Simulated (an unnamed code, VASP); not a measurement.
## P: VASP beside the unnamed code

The input INCAR:

```
SYSTEM = P
PREC = Accurate ; ENCUT = 520
EDIFF = 1E-6 ; ISMEAR = 0
SIGMA = 0.1 ; LREAL = .FALSE.
LASPH = .TRUE. ; NELM = 100
ALGO = Normal ; ISIF = 2
LWAVE = .FALSE. ; LCHARG = .FALSE.
GGA = PE ; NBANDS = 32
```

Contents of KPOINTS:

```
regular mesh
0
G
  6 6 2
  0 0 0
```

POSCAR

```
P
1.0
    3.3564032400      0.0000000000      0.0000000000
   -1.6782016200      2.9067304700      0.0000000000
    0.0000000000      0.0000000000     11.9406135200
P
9
Direct
    0.5000000000      0.5000000000      0.0597290300
    0.5000000000      0.0000000000      0.7263957000
    0.0000000000      0.5000000000      0.3930623700
    0.5000000000      0.5000000000      0.6069376300
    0.5000000000      0.0000000000      0.2736043000
    0.0000000000      0.5000000000      0.9402709700
    0.0000000000      0.0000000000      0.5000000000
    0.0000000000      0.0000000000      0.1666666700
    0.0000000000      0.0000000000      0.8333333300
```

Input for the unnamed code:

```yaml
crystal:
  lattice:
    - [3.35640324, 0.0, 0.0]
    - [-1.67820162, 2.90673047, 0.0]
    - [0.0, 0.0, 11.94061352]
  atoms:
    - { symbol: P, position: [0.5, 0.5, 0.05972903] }
    - { symbol: P, position: [0.5, 0.0, 0.7263957] }
    - { symbol: P, position: [0.0, 0.5, 0.39306237] }
    - { symbol: P, position: [0.5, 0.5, 0.60693763] }
    - { symbol: P, position: [0.5, 0.0, 0.2736043] }
    - { symbol: P, position: [0.0, 0.5, 0.94027097] }
    - { symbol: P, position: [0.0, 0.0, 0.5] }
    - { symbol: P, position: [0.0, 0.0, 0.16666667] }
    - { symbol: P, position: [0.0, 0.0, 0.83333333] }
basis:
  ecutwfc: 420
kpoints:
  mp_grid: { grid: [6, 6, 2] }
hamiltonian:
  xc: pbe
scf:
  occupations: { method: gaussian, width: 0.1 }
  lower_state_search: "off"
output:
  forces: true
  stress: true
  eigenvalues: true
```

Alike in both runs: task single point; functional PBE; k mesh 6 × 6 × 2; occupations gaussian, width 0.1 eV; no spin polarisation.

|  | VASP | unnamed code |
| --- | --- | --- |
| version | VASP 6.6.1 | unnamed code |
| potentials or method | VASP PAW PBE potentials, release 64 (P) | scalar-relativistic, plane waves, PAW |
| plane-wave cutoff (eV) | 520 | 420 |
| valence electrons in the cell | 45 | 45 |

|  | VASP | unnamed code | unnamed code less VASP |
| --- | --- | --- | --- |
| gap on the k mesh at the Fermi level (eV) | none | none | - |
| rms of the force components (eV/Å) | 0.625 | 0.633 | +0.0076 |

Atom by atom the forces differ by 0.008 eV/Å (rms over components). A gap of «none» marks a metal or a gap that the smearing closes. With one functional, cell and mesh, what is left measures potentials, basis and numerics.

The k mesh is coarse, so the values compare programs but aren't converged.

Run times:

- unnamed code: 3.1 s of wall time on 1 thread of an Arm Neoverse V2, started by `dft run input.yaml --threads 1 --pin off --max-ram 2560MiB --backend cpu --events-out ev --progress --plain --runs-dir out`.

Each time is that of a single run on a host shared with other jobs, which can slow it. A time includes anything else that the run computed. The unnamed code was a development build.
